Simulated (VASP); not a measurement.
# BeZn3Te4 in VASP: notebook

The runs below take BeZn3Te4 through single point, with PBE.

Everything below comes from runs of VASP 6.6.1. Logs are shortened: lines on timing, memory, paths and dates and some standing lists are left out, and cuts for length are marked.

## 1. The cell of the first run

The structure is orthorhombic, space group Pmn2_1 (No. 31). The conventional cell has a = 8.527 Å, b = 7.382 Å, c = 7.024 Å, α = 90.00°, β = 90.00°, γ = 90.00°. Within 3.2 Å of Be (site symmetry m) lie 4 Te at 2.46 to 2.47 Å. Within 3.5 Å of Zn (site symmetry m) lie 4 Te at 2.67 to 2.69 Å. Zn (site symmetry 1) has 4 Te at 2.66 to 2.67 Å within 3.5 Å. Within 3.3 Å of Te (site symmetry 1) lie 1 Be at 2.47 Å and 3 Zn at 2.67 to 2.69 Å. Te (site symmetry m) has 1 Be at 2.46 Å and 3 Zn at 2.66 to 2.68 Å within 3.2 Å. Te (site symmetry m) has 1 Be at 2.47 Å and 3 Zn at 2.66 to 2.67 Å within 3.3 Å.

## 2. Single point, PBE

INCAR

```
PREC = Accurate
ENCUT = 520
EDIFF = 1E-6
ISMEAR = 0
SIGMA = 0.1
LREAL = Auto
LASPH = True
NELM = 60
ALGO = Normal
ISIF = 2
LWAVE = False
LCHARG = False
GGA = PE
NBANDS = 76
```

KPOINTS

```
Automatic mesh
0
Gamma
  2 2 2
```

POSCAR

```
BeZn3Te4
1.0
    0.0000000000      0.0000000000     -7.0236592817
    0.0000000000     -7.3824209390      0.0000000000
   -8.5268161657      0.0000000000      0.0000000000
Be Zn Te
2 6 8
Direct
    0.5007718204      0.8309214829      0.5000000000
    0.0007718204      0.1690785171      1.0000000000
    0.4996464543      0.8401693506      1.0000000000
    0.9982518425      0.6692992737      0.2489153680
    0.9982518425      0.6692992737      0.7510846320
    0.9996464543      0.1598306494      0.5000000000
    0.4982518425      0.3307007263      0.7489153680
    0.4982518425      0.3307007263      0.2510846320
    0.6178523003      0.6741685248      0.7368084483
    0.6178523003      0.6741685248      0.2631915517
    0.1185694919      0.8551682131      1.0000000000
    0.1488039478      0.8276946520      0.5000000000
    0.1178523003      0.3258314752      0.2368084483
    0.1178523003      0.3258314752      0.7631915517
    0.6488039478      0.1723053480      1.0000000000
    0.6185694919      0.1448317869      0.5000000000
```

Potentials or basis: VASP PAW PBE potentials, release 64 (Be, Zn, Te).

The run is started by

```console
> cat potpaw_PBE.64/Be/POTCAR potpaw_PBE.64/Zn/POTCAR potpaw_PBE.64/Te/POTCAR > POTCAR
> mpirun -np 1 vasp_std > vasp.out
```

OUTCAR:

```text
PREC = Accurate
   ENCUT = 520
   EDIFF = 1E-6
   ISMEAR = 0
   LREAL = Auto
   LASPH = True
   NELM = 60
   ISIF = 2
   GGA = PE

 ion  position               nearest neighbor table
   1  0.501  0.831  0.500-  16 2.46  10 2.47   9 2.47  12 2.47
   2  0.001  0.169  0.000-  11 2.46  13 2.47  14 2.47  15 2.47
   3  0.500  0.840  0.000-  15 2.67  11 2.68   9 2.69  10 2.69
   4  0.998  0.669  0.249-  12 2.66  11 2.66  13 2.67  10 2.67
   5  0.998  0.669  0.751-  12 2.66  11 2.66  14 2.67   9 2.67
   6  1.000  0.160  0.500-  12 2.67  16 2.68  14 2.69  13 2.69
[... 8 lines left out ...]
  15  0.649  0.172  0.000-   2 2.47   7 2.66   8 2.66   3 2.67
  16  0.619  0.145  0.500-   1 2.46   7 2.66   8 2.66   6 2.68

  LATTYP: Found a simple orthorhombic cell.
 ALAT       =     7.0236592817
 B/A-ratio  =     1.0510790235
 C/A-ratio  =     1.2140133545

  Lattice vectors:

 A1 = (   0.0000000000,   0.0000000000,  -7.0236592817)
 A2 = (   0.0000000000,  -7.3824209390,   0.0000000000)
 A3 = (  -8.5268161657,   0.0000000000,   0.0000000000)

Analysis of symmetry for initial positions (statically):
=====================================================================
 Subroutine PRICEL returns:
 Original cell was already a primitive cell.

 Routine SETGRP: Setting up the symmetry group for a
 simple orthorhombic supercell.

 Subroutine GETGRP returns: Found  4 space group operations
 (whereof  2 operations were pure point group operations)
 out of a pool of  8 trial point group operations.

The static configuration has the point symmetry C_1h.
 The point group associated with its full space group is C_2v.

Analysis of symmetry for dynamics (positions and initial velocities):
=====================================================================
 Subroutine PRICEL returns:
 Original cell was already a primitive cell.

 Routine SETGRP: Setting up the symmetry group for a
 simple orthorhombic supercell.

 Subroutine GETGRP returns: Found  4 space group operations
 (whereof  2 operations were pure point group operations)
 out of a pool of  8 trial point group operations.

The dynamic configuration has the point symmetry C_1h.
 The point group associated with its full space group is C_2v.

 Subroutine INISYM returns: Found  4 space group operations
 (whereof  2 operations are pure point group operations),
 and found     1 'primitive' translations

----------------------------------------------------------------------------------------

                                     Primitive cell

  volume of cell :     442.1291

  direct lattice vectors                    reciprocal lattice vectors
     0.000000000  0.000000000 -7.023659282     0.000000000  0.000000000 -0.142375927
     0.000000000 -7.382420939  0.000000000     0.000000000 -0.135456920  0.000000000
    -8.526816166  0.000000000  0.000000000    -0.117277068  0.000000000  0.000000000

  length of vectors
     7.023659282  7.382420939  8.526816166     0.142375927  0.135456920  0.117277068

  position of ions in fractional coordinates (direct lattice)
     0.500771820  0.830921483  0.500000000
     0.000771820  0.169078517  0.000000000
     0.499646454  0.840169351  0.000000000
     0.998251842  0.669299274  0.248915368
     0.998251842  0.669299274  0.751084632
     0.999646454  0.159830649  0.500000000
[... 8 lines left out ...]
     0.648803948  0.172305348  0.000000000
     0.618569492  0.144831787  0.500000000

  ion indices of the primitive-cell ions
   primitive index   ion index
                 1           1
                 2           2
                 3           3
                 4           4
                 5           5
                 6           6
[... 8 lines left out ...]
                15          15
                16          16

----------------------------------------------------------------------------------------

 KPOINTS: Automatic mesh

Automatic generation of k-mesh.
 Grid dimensions read from file:
 generate k-points for:    2    2    2

 Generating k-lattice:

  Cartesian coordinates                     Fractional coordinates (reciprocal lattice)
     0.000000000  0.000000000 -0.071187963     0.500000000  0.000000000  0.000000000
     0.000000000 -0.067728460  0.000000000     0.000000000  0.500000000  0.000000000
    -0.058638534  0.000000000  0.000000000     0.000000000  0.000000000  0.500000000

  Length of vectors
     0.071187963  0.067728460  0.058638534

  Shift w.r.t. Gamma in fractional coordinates (k-lattice)
     0.000000000  0.000000000  0.000000000

 Subroutine IBZKPT returns following result:
 ===========================================

 Found      8 irreducible k-points:

 Following reciprocal coordinates:
            Coordinates               Weight
  0.000000  0.000000  0.000000      1.000000
  0.500000  0.000000  0.000000      1.000000
  0.000000  0.500000  0.000000      1.000000
  0.500000  0.500000  0.000000      1.000000
  0.000000  0.000000  0.500000      1.000000
  0.500000  0.000000  0.500000      1.000000
  0.000000  0.500000  0.500000      1.000000
  0.500000  0.500000  0.500000      1.000000
   k-points           NKPTS =      8   k-points in BZ     NKDIM =      8   number of bands    NBANDS=     76
   number of dos      NEDOS =    301   number of ions     NIONS =     16
   total plane-waves  NPLWV = 193536
   dimension x,y,z NGX =    54 NGY =   56 NGZ =   64
   dimension x,y,z NGXF=   108 NGYF=  112 NGZF=  128
   ions per type =               2   6   8
   NGX,Y,Z   is equivalent  to a cutoff of  12.78, 12.61, 12.48 a.u.
   NGXF,Y,Z  is equivalent  to a cutoff of  25.56, 25.22, 24.96 a.u.
 SYSTEM =  unknown system
   PREC   = accura    normal or accurate (medium, high low for compatibility)
   ISTART =      0    job   : 0-new  1-cont  2-samecut
   ICHARG =      2    charge: 1-file 2-atom 10-const
   ISPIN  =      1    spin polarized calculation?
   LNONCOLLINEAR =      F non collinear calculations
   LSORBIT =      F    spin-orbit coupling
   LASPH  =      T    aspherical Exc in radial PAW
   ENCUT  =  520.0 eV  38.22 Ry    6.18 a.u.  13.06 13.73 15.85*2*pi/ulx,y,z
   NELM   =     60;   NELMIN=  2; NELMDL= -5     # of ELM steps
   EDIFF  = 0.1E-05   stopping-criterion for ELM
   LREAL  =      T    real-space projection
   EDIFFG = 0.1E-04   stopping-criterion for IOM
   NSW    =      0    number of steps for IOM
   IBRION =     -1    ionic relax: 0-MD 1-quasi-New 2-CG
   NFREE  =      0    steps in history (QN), initial steepest desc. (CG)
   ISIF   =      2    stress and relaxation
   ISYM   =      2    0-nonsym 1-usesym 2-fastsym
   POTIM  = 0.5000    time-step for ionic-motion
   TEBEG  =    0.0;   TEEND  =   0.0 temperature during run
   PSTRESS=    0.0 pullay stress
   NELECT =     124.0000    total number of electrons
   NUPDOWN=      -1.0000    fix difference up-down
   EMIN   =  10.00;   EMAX   =-10.00  energy-range for DOS
   EFERMI =   0.00;   METHOD = LEGACY
   ISMEAR =     0;   SIGMA  =   0.10  broadening in eV -4-tet -1-fermi 0-gaus
   EFERMI_NEDOS =   21; number of points for ismear=-14 and -15
   IALGO  =     38    algorithm
   IMIX   =      4    mixing-type and parameters
     AMIX     =   0.40;   BMIX     =  1.00
     AMIX_MAG =   1.60;   BMIX_MAG =  1.00
  volume/ion in A,a.u.               =      27.63       186.48
  Fermi-wavevector in a.u.,A,eV,Ry     =   1.071599  2.025029 15.623906  1.148325
  Thomas-Fermi vector in A             =   2.207344
   LORBIT       =      0    0 simple, 1 ext, 2 COOP (PROOUT), +10 PAW based schemes
   GGA     = PE    functional components
   LHFCALC =     F    Hartree Fock is set to
   AEXX    =    0.0000 exact exchange contribution
   IVDW    =     0    specifies the selected vdW correction
   LEPSILON=     F    determine dielectric tensor
   LRPA    =     F    only Hartree local field effects (RPA)
 non-spin polarized calculation
 Gauss-broadening in eV      SIGMA  =   0.10
  energy-cutoff  :      520.00
  volume of cell :      442.13
 maximum number of plane-waves:     11936
 NGX is ok and might be reduce to    54

 number of electron     124.0000061 magnetization

 Free energy of the ion-electron system (eV)
  ---------------------------------------------------
  ext. energy  EPLUGINS =         0.00000000
  ---------------------------------------------------
  free energy    TOTEN  =       -46.03431236 eV

  energy without entropy =      -46.03431236  energy(sigma->0) =      -46.03431236

 E-fermi :   3.8602     XC(G=0):  -8.8533

 val. band max:        3.3798338380   @ k =   0.0000   0.0000   0.0000
 cond. band min:       4.9910016979   @ k =   0.0000   0.0000   0.0000
 fundamental gap:      1.6111678599
 Fermi energy:         3.8602463302

 k-point     1 :       0.0000    0.0000    0.0000
  band No.  band energies     occupation
      1      -8.3901      2.00000
      2      -7.5893      2.00000
      3      -7.4680      2.00000
      4      -7.4510      2.00000
      5      -7.4205      2.00000
      6      -7.1357      2.00000
[... 66 lines left out ...]
     73       7.6038      0.00000
     74       7.6508      0.00000

 k-point     2 :       0.5000    0.0000    0.0000
  band No.  band energies     occupation
      1      -7.9915      2.00000
      2      -7.9915      2.00000
      3      -7.3322      2.00000
      4      -7.3322      2.00000
      5      -7.2902      2.00000
      6      -7.2902      2.00000
[... 66 lines left out ...]
     73       7.9203      0.00000
     74       7.9203      0.00000

 k-point     3 :       0.0000    0.5000    0.0000
  band No.  band energies     occupation
      1      -8.0685      2.00000
      2      -7.9765      2.00000
      3      -7.4999      2.00000
      4      -7.4411      2.00000
      5      -7.2789      2.00000
      6      -7.2402      2.00000
[... 66 lines left out ...]
     73       7.6533      0.00000
     74       7.8138      0.00000

 k-point     4 :       0.5000    0.5000    0.0000
  band No.  band energies     occupation
      1      -7.7442      2.00000
      2      -7.7442      2.00000
      3      -7.6131      2.00000
      4      -7.6131      2.00000
      5      -7.2960      2.00000
      6      -7.2960      2.00000
[... 66 lines left out ...]
     73       6.9748      0.00000
     74       6.9748      0.00000

 k-point     5 :       0.0000    0.0000    0.5000
  band No.  band energies     occupation
      1      -8.1087      2.00000
      2      -8.1087      2.00000
      3      -7.3155      2.00000
      4      -7.3155      2.00000
      5      -7.2918      2.00000
      6      -7.2918      2.00000
[... 66 lines left out ...]
     73       7.9328      0.00000
     74       7.9328      0.00000

 k-point     6 :       0.5000    0.0000    0.5000
  band No.  band energies     occupation
      1      -7.8112      2.00000
      2      -7.8112      2.00000
      3      -7.6780      2.00000
      4      -7.6780      2.00000
      5      -7.2222      2.00000
      6      -7.2222      2.00000
[... 66 lines left out ...]
     73       7.6391      0.00000
     74       7.6391      0.00000

 k-point     7 :       0.0000    0.5000    0.5000
  band No.  band energies     occupation
      1      -7.8642      2.00000
      2      -7.8642      2.00000
      3      -7.7095      2.00000
      4      -7.7095      2.00000
      5      -7.1874      2.00000
      6      -7.1874      2.00000
[... 66 lines left out ...]
     73       7.7509      0.00000
     74       7.7509      0.00000

 k-point     8 :       0.5000    0.5000    0.5000
  band No.  band energies     occupation
      1      -7.6323      2.00000
      2      -7.6323      2.00000
      3      -7.4657      2.00000
      4      -7.4657      2.00000
      5      -7.4493      2.00000
      6      -7.4493      2.00000
[... 66 lines left out ...]
     73       7.5639      0.00000
     74       7.5639      0.00000
 [bands above 74 left out]

------------------------ aborting loop because EDIFF is reached ----------------------------------------

  FORCE on cell =-STRESS in cart. coord.  units (eV):
  Direction    XX          YY          ZZ          XY          YZ          ZX
  --------------------------------------------------------------------------------------
  -------------------------------------------------------------------------------------
  Total        1.2120536     -0.1183726     -0.1450415      0.0000000      0.0000000      0.0000000
  in kB        4.3922118     -0.4289561     -0.5255980      0.0000000      0.0000000      0.0000000
  external PRESSURE =       1.1458859 kB  Pullay stress =       0.0000000 kB

 VOLUME and BASIS-vectors are now :
 -----------------------------------------------------------------------------
  energy-cutoff  :      520.00
  volume of cell :      442.13
      direct lattice vectors                 reciprocal lattice vectors
     0.000000000  0.000000000 -7.023659282     0.000000000  0.000000000 -0.142375927
     0.000000000 -7.382420939  0.000000000     0.000000000 -0.135456920  0.000000000
    -8.526816166  0.000000000  0.000000000    -0.117277068  0.000000000  0.000000000

 POSITION                                       TOTAL-FORCE (eV/Angst)
 -----------------------------------------------------------------------------------
     -4.26341     -6.13421     -3.51725         0.000000     -0.017614     -0.001553
      0.00000     -1.24821     -0.00542         0.000000      0.017614     -0.001553
      0.00000     -6.20248     -3.50935         0.000000     -0.004618      0.014205
     -2.12246     -4.94105     -7.01138         0.000482      0.021792      0.014543
     -6.40436     -4.94105     -7.01138        -0.000482      0.021792      0.014543
     -4.26341     -1.17994     -7.02118         0.000000      0.004618      0.014205
[... 8 lines left out ...]
      0.00000     -1.27203     -4.55698         0.000000      0.004245     -0.029325
     -4.26341     -1.06921     -4.34462         0.000000     -0.000563     -0.000941
 -----------------------------------------------------------------------------------
    total drift:                                0.000050     -0.000000     -0.003445

  FREE ENERGIE OF THE ION-ELECTRON SYSTEM (eV)
  ---------------------------------------------------
  free  energy   TOTEN  =       -46.0343123562 eV

  energy  without entropy=      -46.0343123562  energy(sigma->0) =      -46.03431236
```

It took 8.1 min on 1 thread of Intel Xeon 8259CL, shared host; peak memory 0.51 GiB.

Results:

```
Free energy            : -46.0343 eV
Pressure               : 0.1 GPa
Largest force          : 0.066 eV/Å
Band gap on the k mesh : 1.61 eV
```

Forces in eV/Å, atoms in the order of the input:
```
Be   0.000 -0.018 -0.002
Be   0.000  0.018 -0.002
Zn   0.000 -0.005  0.014
Zn   0.000  0.022  0.015
Zn   0.000  0.022  0.015
Zn   0.000  0.005  0.014
Zn   0.000 -0.022  0.015
Zn   0.000 -0.022  0.015
Te  -0.059  0.030 -0.006
Te   0.059  0.030 -0.006
Te   0.000  0.001 -0.001
Te   0.000 -0.004 -0.029
Te  -0.059 -0.030 -0.006
Te   0.059 -0.030 -0.006
Te   0.000  0.004 -0.029
Te   0.000 -0.001 -0.001
```

Stress tensor (GPa, compression positive):
```
 0.44  0.00  0.00
 0.00 -0.04  0.00
 0.00  0.00 -0.05
```

Caveat: the k points lie up to 0.45 Å⁻¹ apart; spin-orbit coupling is left out, which moves the levels of the heavy elements.

## 3. Single point, PBE

INCAR, as its differences from that of step 2:

```diff
@@ -2,3 +2,3 @@
 ENCUT = 520
-EDIFF = 1E-6
+EDIFF = 1E-7
 ISMEAR = 0
@@ -7,3 +7,3 @@
 LASPH = True
-NELM = 60
+NELM = 100
 ALGO = Normal
```

KPOINTS is that of step 2.

POSCAR

```
BeZn3Te4
1.0
   -0.0003538311      0.0002728153     -7.0126375615
   -0.0011544658     -7.3604173658      0.0002182170
   -8.5679914672      0.0004559395     -0.0000939731
Be Zn Te
2 6 8
Direct
    0.5019660101      0.8310362645      0.5000000843
    0.0019008516      0.1689792104      0.9999754087
    0.4990560164      0.8420401636      1.0000479201
    0.9980003850      0.6685355024      0.2490102858
    0.9979784066      0.6685146488      0.7510911987
    0.9990995943      0.1579315362      0.4998816020
    0.4979157503      0.3315251149      0.7489242430
    0.4980573999      0.3314102120      0.2510921073
    0.6176693786      0.6751838782      0.7378538349
    0.6177044040      0.6751282226      0.2621889951
    0.1180905332      0.8541485950      1.0000330628
    0.1495743744      0.8258435335      0.5000244912
    0.1177476011      0.3248821234      0.2377649602
    0.1176364580      0.3248613591      0.7620909669
    0.6494876306      0.1741308328      0.9999741728
    0.6181152059      0.1458488027      0.5000466660
```

Potentials or basis: VASP PAW PBE potentials, release 64 (Be, Zn, Te).

The run is started by

```console
> cat potpaw_PBE.64/Be/POTCAR potpaw_PBE.64/Zn/POTCAR potpaw_PBE.64/Te/POTCAR > POTCAR
> mpirun -np 1 vasp_std > vasp.out
```

It took 11 min on 1 thread of Intel Xeon 8259CL, shared host; peak memory 0.51 GiB.

The run converged. Its results:

* Free energy: -46.0386 eV
* Pressure: 0.1 GPa
* Largest force: 0.009 eV/Å
* Band gap on the k mesh: 1.62 eV

Forces on the atoms (eV/Å):
```
Be   0.000  0.002  0.002
Be   0.000 -0.001  0.001
Zn   0.001  0.003  0.003
Zn  -0.003  0.000 -0.001
Zn   0.003 -0.001 -0.001
Zn  -0.002 -0.004  0.002
Zn  -0.004  0.000 -0.001
Zn   0.004 -0.001 -0.001
Te  -0.005  0.005  0.000
Te   0.004  0.004 -0.001
Te   0.001  0.007 -0.002
Te   0.000 -0.002  0.001
Te  -0.004 -0.003  0.000
Te   0.004 -0.003  0.000
Te  -0.001  0.001  0.000
Te   0.001 -0.008 -0.003
```

Levels at points of the mesh, in eV from the valence-band top:
| k point | band 59 | band 60 | band 61 | band 62 | band 63 | band 64 | band 65 | band 66 |
| --- | --- | --- | --- | --- | --- | --- | --- | --- |
| (0.00, 0.00, 0.00) | -0.75 | -0.12 | 0.00 | 0.00 | 1.62 | 1.66 | 2.06 | 2.81 |
| (0.50, 0.00, 0.00) | -0.52 | -0.52 | -0.50 | -0.50 | 2.05 | 2.05 | 2.30 | 2.30 |
| (0.00, 0.50, 0.00) | -0.74 | -0.72 | -0.50 | -0.48 | 2.02 | 2.08 | 2.33 | 2.66 |
| (0.50, 0.50, 0.00) | -1.26 | -1.26 | -1.01 | -1.01 | 1.99 | 1.99 | 2.16 | 2.17 |
| (0.00, 0.00, 0.50) | -0.59 | -0.59 | -0.54 | -0.54 | 2.83 | 2.83 | 3.04 | 3.04 |
| (0.50, 0.00, 0.50) | -1.16 | -1.16 | -1.11 | -1.11 | 2.63 | 2.63 | 2.73 | 2.73 |
| (0.00, 0.50, 0.50) | -1.03 | -1.03 | -0.96 | -0.96 | 2.76 | 2.76 | 3.09 | 3.09 |
| (0.50, 0.50, 0.50) | -1.44 | -1.44 | -1.40 | -1.40 | 2.72 | 2.72 | 2.83 | 2.83 |

Caveat: the k points lie up to 0.45 Å⁻¹ apart; spin-orbit coupling is left out, which moves the levels of the heavy elements.

(Continued in part 2 of 2.)
